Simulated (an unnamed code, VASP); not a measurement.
## CoO: VASP beside the unnamed code

```
Co O
1.0
     0.03197    2.14749    2.14749
     2.14749    0.03197    2.14749
     2.14749    2.14749    0.03197
Co O
1 1
Direct
  0.00000 0.00000 0.00000
  0.50000 0.50000 0.50000
```

Change from the starting cell: equal xy, yz and zx shear strains of +1.5 %, PAW files.

Alike in both runs: task electric field gradients; functional PBE; k mesh 15 × 15 × 15; occupations fermi-dirac, width 0.05 eV; collinear spin.

```csv
,VASP,unnamed code
version,VASP 6.6.1,unnamed code
potentials or method,"VASP PAW PBE potentials, release 64 (Co, O)","PAW with the unnamed code's default frozen-core files, scalar-relativistic"
plane-wave cutoff (eV),520,420
valence electrons in the cell,15,23
```

VASP gave:

- pressure (GPa): -2.3
- traceless stress, the component that is largest in VASP (GPa): 0.36
- net moment per atom (μB): 1.45
- size of the moment on the site where the two differ most (μB): 2.56
- size of Vzz on the site where it differs most (V/Å²): 10.0

Problem. Estimate the unnamed code's values.

Solution. Pressure (GPa): -1.8; traceless stress, the component that is largest in VASP (GPa): 0.40; net moment per atom (μB): 1.47; size of the moment on the site where the two differ most (μB): 2.50; size of Vzz on the site where it differs most (V/Å²): 8.6.

Site moments also hang on the region over which each program counts them. VASP's potentials hold 15 valence electrons a cell and the unnamed code's 23, so a difference there can come from the potentials and not from the codes.

Cost of the runs:

- unnamed code: 16 s of wall time on 1 thread (processor not recorded), started by `dft run input.yaml --threads 1 --pin off --max-ram 3072MiB --backend cpu --events-out ev --progress --plain --runs-dir out`.

Each run was timed once on a shared host, so it is rough. A run may also have computed things that aren't shown. The unnamed code was a development build. These times show the scale of the cost.
